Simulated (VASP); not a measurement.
# MoSe (P3m1) in VASP: single point with PBE

Aim: the single point of MoSe with PBE.

Program: VASP 6.6.1. These are calculated values, not measurements. Logs are shortened: lines on timing, memory, paths and dates and some standing lists are left out, and cuts for length are marked.

### 1 The cell of the first run

It takes space group P3m1 (No. 156, trigonal). Conventional cell: a = 4.073 Å, b = 4.073 Å, c = 5.099 Å, α = 90.00°, β = 90.00°, γ = 120.00°. Mo (site symmetry 3m) has 2 Mo at 2.35 to 2.75 Å and 6 Se at 2.59 to 2.78 Å within 3.1 Å. Mo (site symmetry 3m) has 2 Mo at 2.35 to 2.75 Å and 6 Se at 2.67 Å within 3.1 Å. Within 3.5 Å of Se (site symmetry 3m) lie 6 Mo at 2.59 to 2.67 Å and 6 Se at 3.47 Å. Within 3.5 Å of Se (site symmetry 3m) lie 6 Mo at 2.67 to 2.78 Å and 6 Se at 3.47 Å.

### 2 Single point, PBE, collinear spin (atom 1 (Mo) moved 0.2 Å along z)

INCAR reads:

```
SYSTEM = MoSe
  PREC = Accurate
  ENCUT = 500
  EDIFF = 1E-6
  ISMEAR = 0
  SIGMA = 0.05
  LREAL = .False.
  LASPH = .True.
  NELM = 200
  ALGO = Normal
  ISIF = 2
  LWAVE = .False.
  LCHARG = .True.
  ISPIN = 2
  MAGMOM = 0.05 0.05 0 0
  LORBIT = 11
  LMAXMIX = 4
  GGA = PE
  LELF = .True.
  LVHAR = .True.
  NBANDS = 32
  GGA_COMPAT = .False.
```

KPOINTS reads:

```
regular mesh
0
Gamma
  10 10 6
  0 0 0
```

POSCAR reads:

```
MoSe
1.0
    4.0730809121      0.0000000000      0.0000000000
   -2.0365404561      3.5273915416      0.0000000000
    0.0000000000      0.0000000000      5.0985318699
Mo Se
2 2
Direct
    0.0000000000      0.0000000000      0.0392269785
    0.0000000000      0.0000000000      0.5000000000
    0.3333333333      0.6666666667      0.2500000000
    0.6666666667      0.3333333333      0.7500000000
```

Potentials or basis: VASP PAW PBE potentials, release 64 (Mo_sv, Se).

On the command line:

```sh
> cat potpaw_PBE.64/Mo_sv/POTCAR potpaw_PBE.64/Se/POTCAR > POTCAR
> mpirun -np 1 vasp_std > vasp.out
```

OUTCAR:

```text
SYSTEM = MoSe
   PREC = Accurate
   ENCUT = 500
   EDIFF = 1E-6
   ISMEAR = 0
   LREAL = .False.
   LASPH = .True.
   NELM = 200
   ISIF = 2
   ISPIN = 2
   LORBIT = 11
   GGA = PE

 ion  position               nearest neighbor table
   1  0.000  0.000  0.039-   2 2.35   3 2.59   3 2.59   3 2.59   2 2.75   4 2.78   4 2.78   4 2.78

   2  0.000  0.000  0.500-   1 2.35   3 2.67   4 2.67   4 2.67   3 2.67   4 2.67   3 2.67   1 2.75

   3  0.333  0.667  0.250-   1 2.59   1 2.59   1 2.59   2 2.67   2 2.67   2 2.67
   4  0.667  0.333  0.750-   2 2.67   2 2.67   2 2.67   1 2.78   1 2.78   1 2.78

  LATTYP: Found a hexagonal cell.
 ALAT       =     4.0730809121
 C/A-ratio  =     1.2517629725

  Lattice vectors:

 A1 = (   4.0730809121,   0.0000000000,   0.0000000000)
 A2 = (  -2.0365404561,   3.5273915416,   0.0000000000)
 A3 = (   0.0000000000,   0.0000000000,   5.0985318699)

Analysis of symmetry for initial positions (statically):
=====================================================================
 Subroutine PRICEL returns:
 Original cell was already a primitive cell.

 Routine SETGRP: Setting up the symmetry group for a
 hexagonal supercell.

 Subroutine GETGRP returns: Found  6 space group operations
 (whereof  6 operations were pure point group operations)
 out of a pool of 24 trial point group operations.

The static configuration has the point symmetry C_3v.

Analysis of symmetry for dynamics (positions and initial velocities):
=====================================================================
 Subroutine PRICEL returns:
 Original cell was already a primitive cell.

 Routine SETGRP: Setting up the symmetry group for a
 hexagonal supercell.

 Subroutine GETGRP returns: Found  6 space group operations
 (whereof  6 operations were pure point group operations)
 out of a pool of 24 trial point group operations.

The dynamic configuration has the point symmetry C_3v.

Analysis of structural, dynamic, and magnetic symmetry:
=====================================================================
 Subroutine PRICEL returns:
 Original cell was already a primitive cell.

 Routine SETGRP: Setting up the symmetry group for a
 hexagonal supercell.

 Subroutine GETGRP returns: Found  6 space group operations
 (whereof  6 operations were pure point group operations)
 out of a pool of 24 trial point group operations.

The overall configuration has the point symmetry C_3v.

 Subroutine INISYM returns: Found  6 space group operations
 (whereof  6 operations are pure point group operations),
 and found     1 'primitive' translations
[... 122 lines left out ...]
  Thomas-Fermi vector in A             =   2.466594
   LORBIT       =     11    0 simple, 1 ext, 2 COOP (PROOUT), +10 PAW based schemes
   GGA     = PE    functional components
   LHFCALC =     F    Hartree Fock is set to
   AEXX    =    0.0000 exact exchange contribution
   IVDW    =     0    specifies the selected vdW correction
   LEPSILON=     F    determine dielectric tensor
   LRPA    =     F    only Hartree local field effects (RPA)
 spin polarized calculation
 Gauss-broadening in eV      SIGMA  =   0.05
  energy-cutoff  :      500.00
  volume of cell :       73.25
 maximum number of plane-waves:      1891
 NGX is ok and might be reduce to    30

 number of electron      40.0000002 magnetization       0.0025266

 Free energy of the ion-electron system (eV)
  ---------------------------------------------------
  ext. energy  EPLUGINS =         0.00000000
  ---------------------------------------------------
  free energy    TOTEN  =       -28.45584876 eV

  energy without entropy =      -28.45131047  energy(sigma->0) =      -28.45357961

 E-fermi :   9.0467     XC(G=0): -11.5125

 val. band max:        9.0461229201   @ k =   0.4000  -0.0000   0.0000
 cond. band min:       9.0474024702   @ k =   0.4000  -0.0000   0.0000
 fundamental gap:      0.0012795501
 Fermi energy:         9.0467156116

 spin component 1

 k-point     1 :       0.0000    0.0000    0.0000
  band No.  band energies     occupation
      1     -52.3049      1.00000
      2     -51.9729      1.00000
      3     -27.4590      1.00000
      4     -26.3711      1.00000
      5     -26.3711      1.00000
      6     -26.0913      1.00000
[... 829 lines left out ...]
     31      17.7207      0.00000
     32      18.9801      0.00000

 [... further k-points ...]

 spin component 2

 k-point     1 :       0.0000    0.0000    0.0000
  band No.  band energies     occupation
      1     -52.3042      1.00000
      2     -51.9722      1.00000
      3     -27.4587      1.00000
      4     -26.3700      1.00000
      5     -26.3700      1.00000
      6     -26.0901      1.00000
[... 829 lines left out ...]
     31      17.7209      0.00000
     32      18.9804      0.00000

 [... further k-points ...]
[... 5 lines left out ...]
  --------------------------------------------------------------------------------------
  -------------------------------------------------------------------------------------
  Total        0.4804041      0.4804041      3.0451361     -0.0000000      0.0000000     -0.0000000
  in kB       10.5074036     10.5074036     66.6032543     -0.0000000      0.0000000     -0.0000000
  external PRESSURE =      29.2060205 kB  Pullay stress =       0.0000000 kB

 VOLUME and BASIS-vectors are now :
 -----------------------------------------------------------------------------
  energy-cutoff  :      500.00
  volume of cell :       73.25
      direct lattice vectors                 reciprocal lattice vectors
     4.073080912  0.000000000  0.000000000     0.245514396  0.141747803  0.000000000
    -2.036540456  3.527391542  0.000000000     0.000000000  0.283495605  0.000000000
     0.000000000  0.000000000  5.098531870     0.000000000  0.000000000  0.196134892

 POSITION                                       TOTAL-FORCE (eV/Angst)
 -----------------------------------------------------------------------------------
      0.00000      0.00000      0.20000        -0.000000      0.000000     -1.334060
      0.00000      0.00000      2.54927        -0.000000      0.000000      0.802384
     -0.00000      2.35159      1.27463         0.000000      0.000000      0.265018
      2.03654      1.17580      3.82390         0.000000     -0.000000      0.266658
 -----------------------------------------------------------------------------------
    total drift:                               -0.000000     -0.000000     -0.000020

  FREE ENERGIE OF THE ION-ELECTRON SYSTEM (eV)
  ---------------------------------------------------
  free  energy   TOTEN  =       -28.4558487624 eV

  energy  without entropy=      -28.4513104663  energy(sigma->0) =      -28.45357961

 total charge

# of ion       s       p       d       tot
------------------------------------------
    1        2.270   6.135   4.166  12.571
    2        2.266   6.134   4.155  12.555
    3        1.432   2.360   0.110   3.902
    4        1.430   2.359   0.077   3.866
--------------------------------------------------
tot          7.399  16.988   8.508  32.895

 magnetization (x)

# of ion       s       p       d       tot
------------------------------------------
    1        0.000   0.000   0.001   0.001
    2        0.000   0.000   0.001   0.001
    3       -0.000  -0.000   0.000  -0.000
    4       -0.000  -0.000   0.000  -0.000
--------------------------------------------------
tot          0.000  -0.000   0.002   0.002
```

OSZICAR:

```text
N       E                     dE             d eps       ncg     rms          rms(c)
DAV:   1     0.339647044934E+03    0.33965E+03   -0.21034E+04  9472   0.116E+03
DAV:   2    -0.170295121235E+02   -0.35668E+03   -0.34413E+03 10616   0.349E+02
DAV:   3    -0.290154777357E+02   -0.11986E+02   -0.11773E+02 11192   0.602E+01
DAV:   4    -0.291197233845E+02   -0.10425E+00   -0.10418E+00  9960   0.579E+00
DAV:   5    -0.291204402460E+02   -0.71686E-03   -0.71680E-03 11232   0.488E-01    0.205E+01
DAV:   6    -0.285246157196E+02    0.59582E+00   -0.16437E+00  9936   0.842E+00    0.845E+00
DAV:   7    -0.284753053490E+02    0.49310E-01   -0.26868E-01 10416   0.311E+00    0.376E+00
DAV:   8    -0.285243220706E+02   -0.49017E-01   -0.82196E-01  9808   0.468E+00    0.231E+00
DAV:   9    -0.284554069069E+02    0.68915E-01   -0.40771E-01  9672   0.267E+00    0.355E-01
DAV:  10    -0.284556745387E+02   -0.26763E-03   -0.47639E-03 10936   0.454E-01    0.197E-01
DAV:  11    -0.284557677947E+02   -0.93256E-04   -0.23103E-04 10376   0.932E-02    0.937E-02
DAV:  12    -0.284558216830E+02   -0.53888E-04   -0.48284E-05 11024   0.480E-02    0.400E-02
DAV:  13    -0.284558461817E+02   -0.24499E-04   -0.17317E-05  9936   0.227E-02    0.985E-03
DAV:  14    -0.284558484426E+02   -0.22609E-05   -0.31833E-06  9216   0.944E-03    0.314E-03
DAV:  15    -0.284558487624E+02   -0.31979E-06   -0.61002E-07  6712   0.454E-03
   1 F= -.28455849E+02 E0= -.28453580E+02  d E =-.453830E-02  mag=     0.0016
```

Run time: 5.6 min. Hardware: 1 thread of Oxide Virtual Turin-like, shared host; peak memory 0.33 GiB.

What came out:

- Free energy: -28.4558 eV
- Pressure: 2.9 GPa
- Largest force: 1.334 eV/Å
- Band gap on the k mesh: zero (filled and empty bands overlap)
- Net moment: 0.00 μB per cell
- Valence electrons inside the program's atomic spheres: Mo 12.57, 12.55; Se 3.90, 3.87

Forces in eV/Å, atoms in the order of the input:
```
Mo   0.000  0.000 -1.334
Mo   0.000  0.000  0.802
Se   0.000  0.000  0.265
Se   0.000  0.000  0.267
```

Stress tensor (GPa, compression positive):
```
1.05 0.00 0.00
0.00 1.05 0.00
0.00 0.00 6.66
```

Levels at points of the mesh, in eV from the Fermi level:
Spin up:
| k point | band 18 | band 19 | band 20 | band 21 | band 22 | band 23 |
| --- | --- | --- | --- | --- | --- | --- |
| (0.00, 0.00, 0.00) | -2.58 | -1.10 | -0.92 | -0.92 | 2.14 | 2.14 |
| (0.50, 0.00, 0.00) | -1.94 | -1.26 | 0.14 | 0.20 | 0.89 | 1.68 |
| (0.00, 0.00, 0.50) | -1.96 | -1.06 | -0.89 | -0.89 | -0.26 | 2.59 |
| (0.50, 0.00, 0.50) | -1.18 | -0.76 | -0.48 | -0.15 | 0.09 | 0.76 |
Spin down:
| k point | band 17 | band 18 | band 19 | band 20 | band 21 | band 22 | band 23 | band 24 |
| --- | --- | --- | --- | --- | --- | --- | --- | --- |
| (0.00, 0.00, 0.00) | -2.58 | -2.58 | -1.10 | -0.92 | -0.92 | 2.14 | 2.14 | 2.14 |
| (0.50, 0.00, 0.00) | -3.72 | -1.94 | -1.26 | 0.14 | 0.20 | 0.89 | 1.68 | 2.05 |
| (0.00, 0.00, 0.50) | -1.96 | -1.96 | -1.06 | -0.89 | -0.89 | -0.26 | 2.59 | 2.59 |
| (0.50, 0.00, 0.50) | -1.57 | -1.18 | -0.76 | -0.48 | -0.15 | 0.09 | 0.76 | 1.91 |

Caveat: the cell differs from its parent crystal (atom 1 (Mo) moved 0.2 Å along z); the stress differs along the axes, from 1 to 7 GPa; forces of over 1 eV/Å act on the atoms, so gaps and moduli don't describe the material at rest.
